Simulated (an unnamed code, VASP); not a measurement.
Two plane-wave programs on CaH

```
CELL_PARAMETERS angstrom
3.71663 0.00000 0.00000
-1.85832 3.21870 0.00000
0.00000 0.00000 5.79540
ATOMIC_POSITIONS crystal
Ca 0.33333 0.66667 0.25000
Ca 0.66667 0.33333 0.75000
H 0.00000 0.00000 0.00000
H 0.00000 0.00000 0.50000
```

Change from the starting cell: species swapped into the FeSb type (P6_3/mmc, No. 194).

Alike in both runs: functional PBE; k mesh 12 × 12 × 8; occupations gaussian, width 0.1 eV; no spin polarisation.

The unnamed code relaxed the structure, and its values are those at the end. VASP's run is a single point on that final structure, the one shown.

|  | VASP | unnamed code |
| --- | --- | --- |
| version | VASP 6.6.1 | unnamed code |
| potentials or method | VASP PAW PBE potentials, release 64 (Ca_sv, H) | scalar-relativistic, plane waves, PAW |
| plane-wave cutoff (eV) | 520 | 420 |
| valence electrons in the cell | 22 | 22 |

|  | VASP | unnamed code | unnamed code less VASP |
| --- | --- | --- | --- |
| gap on the k mesh at the Fermi level (eV) | none | none | - |
| pressure (GPa) | 0.0 | 0.0 | -0.04 |

A gap of «none» marks a metal or a gap that the smearing closes.

Time and hardware:

- unnamed code: 15 s of wall time on 1 thread of an Arm Neoverse V1, started by `dft run input.yaml --threads 1 --pin off --max-ram 2048MiB --backend cpu --events-out ev --progress --plain --runs-dir out`.

Each time is that of a single run on a shared host, so it is rough. The unnamed code's time covers its whole relaxation, of 3 steps. The unnamed code was a development build. These times show the scale of the cost.
